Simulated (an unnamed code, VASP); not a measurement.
**One calculation of AlH7, two programs**

```
CELL_PARAMETERS angstrom
5.58000 0.00000 0.00000
-2.79000 4.83242 0.00000
0.00000 0.00000 4.90000
ATOMIC_POSITIONS crystal
Al 0.00000 0.00000 0.00000
Al 0.00000 0.00000 0.50000
H 0.33333 0.66667 0.42400
H 0.33333 0.66667 0.57600
H 0.33333 0.66667 0.92400
H 0.33333 0.66667 0.07600
H 0.66667 0.33333 0.92400
H 0.66667 0.33333 0.07600
H 0.66667 0.33333 0.42400
H 0.66667 0.33333 0.57600
H 0.00000 0.78300 0.75000
H 0.78300 0.00000 0.75000
H 0.78300 0.78300 0.25000
H 0.21700 0.21700 0.75000
H 0.00000 0.21700 0.25000
H 0.21700 0.00000 0.25000
```

Alike in both runs: task relaxation of cell and atoms; functional PBE; k mesh 4 × 4 × 3; occupations gaussian, width 0.2 eV; no spin polarisation.

|  | VASP | unnamed code |
| --- | --- | --- |
| version | VASP 6.6.1 | unnamed code |
| potentials or method | VASP PAW PBE potentials, release 64 (Al, H) | scalar-relativistic, plane waves, PAW |
| plane-wave cutoff (eV) | 600 | 420 |
| valence electrons in the cell | 20 | 20 |

VASP gave:

* gap on the k mesh at the Fermi level, each at its own relaxed structure (eV): 2.24
* relaxed volume (Å³/atom): 11.38
* relaxed length of the cell vector where the two differ most in proportion (Å): 6.625

Task: Estimate the unnamed code's values.

Result: gap on the k mesh at the Fermi level, each at its own relaxed structure (eV): 2.26; relaxed volume (Å³/atom): 12.24; relaxed length of the cell vector where the two differ most in proportion (Å): 6.872.

One of these differences is far larger than is usual between the two programs; its cause wasn't traced.

The k mesh is coarse, so the values compare programs but aren't converged. Noted on VASP's run: the volume moved by over 15 %.

Cost of the runs:

|  | VASP | unnamed code |
| --- | --- | --- |
| wall time | not given | 14 s |
| run on | 1 core | 1 thread |
| processor | Intel Xeon 6975P-C (Granite Rapids) | Arm Neoverse V2 |
| launch command | `mpirun -np 1 vasp_std > vasp.out` | `dft run input.yaml --threads 1 --pin off --max-ram 2560MiB --backend cpu --events-out ev --progress --plain --runs-dir out` |

Each run was timed once on a shared host, so it is rough. The unnamed code's time covers its whole relaxation, of 8 steps. The unnamed code was a development build.
